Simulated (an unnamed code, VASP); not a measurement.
Y in VASP and in the unnamed code

File POSCAR:

```
Y
1.0
    1.7894432978      1.0331355697      2.9223200133
   -1.7894432978      1.0331355697      2.9223200133
    0.0000000000     -2.0662711394      2.9223200133
Y
1
Direct
    0.5000000000      0.5000000000      0.5000000000
```

File INCAR.step1:

```
SYSTEM = Y
  PREC = Accurate
  ENCUT = 520
  ISMEAR = 0
  SIGMA = 0.1
  LREAL = .False.
  LASPH = .True.
  NELM = 100
  NBANDS = 12
  GGA = PE
  ALGO = Normal
  EDIFF = 1E-4
  LWAVE = .True.
  LCHARG = .False.
```

The input INCAR.step2:

```
SYSTEM = Y
  PREC = Accurate
  ENCUT = 520
  EDIFF = 1E-7
  ISMEAR = 0
  SIGMA = 0.1
  LREAL = .False.
  LASPH = .True.
  NELM = 100
  ALGO = Normal
  ISIF = 2
  LWAVE = .False.
  LCHARG = .False.
  METAGGA = R2SCAN
  LMIXTAU = .True.
  NBANDS = 12
  ISTART = 1
```

KPOINTS

```
regular mesh
0
Gamma
  18 18 18
  0 0 0
```

Input for the unnamed code:

```yaml
crystal:
  lattice:
    - [1.7894432978, 1.0331355697, 2.9223200133]
    - [-1.7894432978, 1.0331355697, 2.9223200133]
    - [0.0, -2.0662711394, 2.9223200133]
  atoms:
    - { symbol: "Y", position: [0.5, 0.5, 0.5] }
basis:
  ecutwfc: 500
kpoints:
  mp_grid: { grid: [18, 18, 18] }
  band_path:
    path:
      - [[0.0, 0.0, 0.0], [0.5, 0.50001954, 1.954e-05], [0.62500489, 0.62502932, 0.25002443]]
      - [[0.75001466, 0.37504398, 0.37502932], [0.0, 0.0, 0.0], [0.50000977, 0.50002932, 0.50001954], [0.75000977, 0.50003909, 0.25002932], [0.5, 0.50001954, 1.954e-05]]
    npoints: 14
hamiltonian:
  xc: r2scan
scf:
  occupations: { method: gaussian, width: 0.1 }
  n_extra_bands: 6
output:
  forces: true
  stress: true
  eigenvalues: true
  populations: true
  dos: { projected: true, de: 0.02, nscf_kmesh: { grid: [22, 22, 22] } }
  bader: true
  write_density: true
  write_potential: true
  elf: true
  volumetric_format: npy
```

Alike in both runs: task single point; functional r2SCAN; k mesh 18 × 18 × 18; occupations gaussian, width 0.1 eV; no spin polarisation.

```csv
,VASP,unnamed code
version,VASP 6.6.1,unnamed code
potentials or method,"VASP PAW PBE potentials, release 64 (Y_sv)","scalar-relativistic, plane waves, PAW"
plane-wave cutoff (eV),520,500
valence electrons in the cell,11,11
```

|  | VASP | unnamed code | unnamed code less VASP |
| --- | --- | --- | --- |
| gap on the k mesh at the Fermi level (eV) | none | none | - |
| pressure (GPa) | 1.0 | 0.9 | -0.07 |

VASP's potentials were made for PBE, not for r2SCAN. A gap of «none» marks a metal or a gap that the smearing closes.

How long it took:

- unnamed code: 48 s of wall time on 1 thread of an Intel Xeon at 2.7 GHz, started by `dft run input.yaml --threads 1 --pin off --max-ram 2560MiB --backend cpu --events-out ev --progress --plain --runs-dir out`.

Each time is that of a single run on a host shared with other jobs, which can slow it. A run may also have computed things that aren't shown. The unnamed code was a development build. These times show the scale of the cost.
